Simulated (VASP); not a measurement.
# FeAs7O12 (a cell with a defect) in VASP: single point with PBE

Aim: the single point of FeAs7O12 (a cell with a defect) with PBE.

All numbers are computed with VASP 6.6.1; they aren't measurements. Logs are shortened: lines on timing, memory, paths and dates and some standing lists are left out, and cuts for length are marked.

**1. The cell of the first run**

The cell holds a defect, 20 atoms: a = 7.882 Å, b = 7.882 Å, c = 7.882 Å, α = 60.00°, β = 60.00°, γ = 60.00°.

**2. Single point, PBE, collinear spin, ferromagnetic start**

The input, INCAR:

```
SYSTEM = FeAs7O12
ALGO = Normal
EDIFF = 1E-7
ENCUT = 520
GGA = PE
ISIF = 2
ISMEAR = -1
ISPIN = 2
LASPH = .True.
LCHARG = .True.
LELF = .True.
LMAXMIX = 4
LORBIT = 11
LREAL = Auto
LVHAR = .True.
LWAVE = .False.
MAGMOM = 5 0 0 0 0 0 0 0 0 0 0 0 0 0 0 0 0 0 0 0
NBANDS = 78
NELM = 150
PREC = Accurate
SIGMA = 0.01
```

The input, KPOINTS:

```
k-points
0
Gamma
  3 3 3
  0 0 0
```

The input, POSCAR:

```
FeAs7O12
1.0
    0.0000000000      5.5736127519      5.5736127519
    5.5736127519      0.0000000000      5.5736127519
    5.5736127519      5.5736127519      0.0000000000
Fe As O
1 7 12
Direct
    0.3459626824      0.3459626824      0.3459626824
    0.3109939931      0.8952537442      0.8952537442
    0.8952537442      0.8952537442      0.3109939931
    0.8952537442      0.3109939931      0.8952537442
    0.3559892942      0.3559892942      0.9367312862
    0.3559892942      0.9367312862      0.3559892942
    0.9367312862      0.3559892942      0.3559892942
    0.8958982897      0.8958982897      0.8958982897
    0.4333950786      0.0604853269      0.4333950786
    0.1769885126      0.8216763267      0.1769885126
    0.4333950786      0.4333950786      0.0604853269
    0.0604853269      0.4333950786      0.4333950786
    0.4305934597      0.0761526277      0.0761526277
    0.0761526277      0.0761526277      0.4305934597
    0.8231222742      0.8231222742      0.1758555726
    0.1769885126      0.1769885126      0.8216763267
    0.0761526277      0.4305934597      0.0761526277
    0.8216763267      0.1769885126      0.1769885126
    0.1758555726      0.8231222742      0.8231222742
    0.8231222742      0.1758555726      0.8231222742
```

Potentials or basis: VASP PAW PBE potentials, release 64 (Fe, As, O).

Command:

```bash
$ cat potpaw_PBE.64/Fe/POTCAR potpaw_PBE.64/As/POTCAR potpaw_PBE.64/O/POTCAR > POTCAR
$ mpirun -np 1 vasp_std > vasp.out
```

OUTCAR:

```text
SYSTEM = FeAs7O12
   EDIFF = 1E-7
   ENCUT = 520
   GGA = PE
   ISIF = 2
   ISMEAR = -1
   ISPIN = 2
   LASPH = .True.
   LORBIT = 11
   LREAL = Auto
   NELM = 150
   PREC = Accurate

 ion  position               nearest neighbor table
   1  0.346  0.346  0.346-   9 1.84  11 1.84  12 1.84
   2  0.311  0.895  0.895-  19 1.82  16 1.83  10 1.83
   3  0.895  0.895  0.311-  15 1.82  10 1.83  18 1.83
   4  0.895  0.311  0.895-  20 1.82  18 1.83  16 1.83
   5  0.356  0.356  0.937-  11 1.81  13 1.83  17 1.83
   6  0.356  0.937  0.356-   9 1.81  13 1.83  14 1.83
   7  0.937  0.356  0.356-  12 1.81  14 1.83  17 1.83
   8  0.896  0.896  0.896-  15 1.82  19 1.82  20 1.82
   9  0.433  0.060  0.433-   6 1.81   1 1.84
  10  0.177  0.822  0.177-   2 1.83   3 1.83
  11  0.433  0.433  0.060-   5 1.81   1 1.84
  12  0.060  0.433  0.433-   7 1.81   1 1.84
  13  0.431  0.076  0.076-   6 1.83   5 1.83
  14  0.076  0.076  0.431-   6 1.83   7 1.83
  15  0.823  0.823  0.176-   3 1.82   8 1.82
  16  0.177  0.177  0.822-   2 1.83   4 1.83
  17  0.076  0.431  0.076-   7 1.83   5 1.83
  18  0.822  0.177  0.177-   3 1.83   4 1.83
  19  0.176  0.823  0.823-   2 1.82   8 1.82
  20  0.823  0.176  0.823-   4 1.82   8 1.82

  LATTYP: Found a face centered cubic cell.
 ALAT       =    11.1472255038

  Lattice vectors:

 A1 = (   0.0000000000,   5.5736127519,   5.5736127519)
 A2 = (   5.5736127519,   0.0000000000,   5.5736127519)
 A3 = (   5.5736127519,   5.5736127519,   0.0000000000)

Analysis of symmetry for initial positions (statically):
=====================================================================
 Subroutine PRICEL returns:
 Original cell was already a primitive cell.

 Routine SETGRP: Setting up the symmetry group for a
 face centered cubic supercell.

 Subroutine GETGRP returns: Found  6 space group operations
 (whereof  6 operations were pure point group operations)
 out of a pool of 48 trial point group operations.

The static configuration has the point symmetry C_3v.

Analysis of symmetry for dynamics (positions and initial velocities):
=====================================================================
 Subroutine PRICEL returns:
 Original cell was already a primitive cell.

 Routine SETGRP: Setting up the symmetry group for a
 face centered cubic supercell.

 Subroutine GETGRP returns: Found  6 space group operations
 (whereof  6 operations were pure point group operations)
 out of a pool of 48 trial point group operations.

The dynamic configuration has the point symmetry C_3v.

[... 170 lines left out ...]
  ---------------------------------------------------
  ext. energy  EPLUGINS =         0.00000000
  ---------------------------------------------------
  free energy    TOTEN  =      -122.85782518 eV

  energy without entropy =     -122.85782518  energy(sigma->0) =     -122.85782518

 E-fermi :   1.4252     XC(G=0):  -8.5452

 val. band max:        1.1852928189   @ k =   0.3333   0.0000   0.0000
 cond. band min:       1.6593949341   @ k =   0.0000   0.0000   0.0000
 fundamental gap:      0.4741021152
 Fermi energy:         1.4252392810

 spin component 1

 k-point     1 :       0.0000    0.0000    0.0000
  band No.  band energies     occupation
      1     -19.1427      1.00000
      2     -18.5928      1.00000
      3     -17.6850      1.00000
      4     -17.6850      1.00000
      5     -17.6675      1.00000
      6     -17.6212      1.00000
[... 421 lines left out ...]
     68       6.1227      0.00000
     69       6.3436      0.00000
 Fermi energy:         1.4252392810

 spin component 2

 k-point     1 :       0.0000    0.0000    0.0000
  band No.  band energies     occupation
      1     -19.1143      1.00000
      2     -18.5174      1.00000
      3     -17.6713      1.00000
      4     -17.6713      1.00000
      5     -17.6580      1.00000
      6     -17.4628      1.00000
[... 421 lines left out ...]
     68       6.1448      0.00000
     69       6.4149      0.00000
 [bands above 69 left out]

------------------------ aborting loop because EDIFF is reached ----------------------------------------

  FORCE on cell =-STRESS in cart. coord.  units (eV):
  Direction    XX          YY          ZZ          XY          YZ          ZX
  --------------------------------------------------------------------------------------
  -------------------------------------------------------------------------------------
  Total        3.9007301      3.9007301      3.9007301      0.3685179      0.3685179      0.3685179
  in kB       18.0474612     18.0474612     18.0474612      1.7050176      1.7050176      1.7050176
  external PRESSURE =      18.0474612 kB  Pullay stress =       0.0000000 kB

 VOLUME and BASIS-vectors are now :
 -----------------------------------------------------------------------------
  energy-cutoff  :      520.00
  volume of cell :      346.29
      direct lattice vectors                 reciprocal lattice vectors
     0.000000000  5.573612752  5.573612752    -0.089708421  0.089708421  0.089708421
     5.573612752  0.000000000  5.573612752     0.089708421 -0.089708421  0.089708421
     5.573612752  5.573612752  0.000000000     0.089708421  0.089708421 -0.089708421

 POSITION                                       TOTAL-FORCE (eV/Angst)
 -----------------------------------------------------------------------------------
      3.85652      3.85652      3.85652         0.082633      0.082633      0.082633
      9.97960      6.72316      6.72316        -0.152824      0.170391      0.170391
      6.72316      6.72316      9.97960         0.170391      0.170391     -0.152824
      6.72316      9.97960      6.72316         0.170391     -0.152824      0.170391
      7.20512      7.20512      3.96829        -0.177492     -0.177492      0.134557
      7.20512      3.96829      7.20512        -0.177492      0.134557     -0.177492
[... 12 lines left out ...]
      9.17553      5.56792      5.56792        -0.092342     -0.001955     -0.001955
      5.56792      9.17553      5.56792        -0.001955     -0.092342     -0.001955
 -----------------------------------------------------------------------------------
    total drift:                               -0.000220     -0.000220     -0.000220

  FREE ENERGIE OF THE ION-ELECTRON SYSTEM (eV)
  ---------------------------------------------------
  free  energy   TOTEN  =      -122.8578251767 eV

  energy  without entropy=     -122.8578251767  energy(sigma->0) =     -122.85782518

 total charge

# of ion       s       p       d       tot
------------------------------------------
    1        0.392   0.488   6.020   6.900
    2        1.310   1.165   0.177   2.653
    3        1.310   1.165   0.177   2.653
    4        1.310   1.165   0.177   2.653
    5        1.300   1.187   0.183   2.670
    6        1.300   1.187   0.183   2.670
[... 12 lines left out ...]
   19        1.576   3.479   0.000   5.054
   20        1.576   3.479   0.000   5.054
--------------------------------------------------
tot         28.446  50.273   7.283  86.001

 magnetization (x)

# of ion       s       p       d       tot
------------------------------------------
    1        0.029   0.082   3.663   3.774
    2        0.001   0.002   0.000   0.004
    3        0.001   0.002   0.000   0.004
    4        0.001   0.002   0.000   0.004
    5        0.001   0.010   0.003   0.014
    6        0.001   0.010   0.003   0.014
[... 12 lines left out ...]
   19        0.000   0.004   0.000   0.004
   20        0.000   0.004   0.000   0.004
--------------------------------------------------
tot          0.061   0.878   3.675   4.614
```

OSZICAR:

```text
N       E                     dE             d eps       ncg     rms          rms(c)
DAV:   1     0.896505197008E+03    0.89651E+03   -0.53232E+04  1872   0.134E+03
DAV:   2    -0.301106719389E+02   -0.92662E+03   -0.87291E+03  2176   0.309E+02
DAV:   3    -0.141892030462E+03   -0.11178E+03   -0.10947E+03  2184   0.121E+02
[... 14 lines left out ...]
DAV:  18    -0.122857817727E+03   -0.27651E-04   -0.82604E-05  2408   0.584E-02    0.264E-02
DAV:  19    -0.122857821721E+03   -0.39943E-05   -0.87104E-06  2624   0.271E-02    0.117E-02
DAV:  20    -0.122857824695E+03   -0.29743E-05   -0.57881E-06  2400   0.165E-02    0.386E-03
DAV:  21    -0.122857824947E+03   -0.25196E-06   -0.58031E-07  2192   0.610E-03    0.197E-03
DAV:  22    -0.122857825178E+03   -0.23130E-06   -0.65561E-07  2240   0.586E-03    0.144E-03
DAV:  23    -0.122857825177E+03    0.16553E-08   -0.65470E-08  1672   0.152E-03
   1 F= -.12285783E+03 E0= -.12285783E+03  d E =-.632992E-11  mag=     5.0000
```

Run time: 19 min. Hardware: 1 thread of Intel Xeon (Emerald Rapids), shared host; peak memory 0.76 GiB.

Results:

```yaml
Free_energy: -122.8578 eV
Pressure: 1.8 GPa
Largest_force: 0.295 eV/Å
Band_gap_on_the_k_mesh: 0.47 eV
Net_moment: 5.00 μB per cell
Site_moments: Fe +3.77; As +0.00, +0.01 (each value once); O +0.23, +0.01, +0.02, +0.00 (each value once) μB
Valence_electrons_inside_the_program's_atomic_spheres: Fe 6.90; As 2.65, 2.67, 2.66 (each value once); O 5.01, 5.04, 5.05 (each value once)
```

Forces on the atoms (eV/Å):
```
Fe   0.083  0.083  0.083
As  -0.153  0.170  0.170
As   0.170  0.170 -0.153
As   0.170 -0.153  0.170
As  -0.177 -0.177  0.135
As  -0.177  0.135 -0.177
As   0.135 -0.177 -0.177
As  -0.170 -0.170 -0.170
O    0.055  0.099  0.055
O    0.000  0.083  0.000
O    0.055  0.055  0.099
O    0.099  0.055  0.055
O   -0.082  0.003  0.003
O    0.003  0.003 -0.082
O   -0.002 -0.002 -0.092
O    0.000  0.000  0.083
O    0.003 -0.082  0.003
O    0.083  0.000  0.000
O   -0.092 -0.002 -0.002
O   -0.002 -0.092 -0.002
```

Stress tensor (GPa, compression positive):
```
1.80 0.17 0.17
0.17 1.80 0.17
0.17 0.17 1.80
```
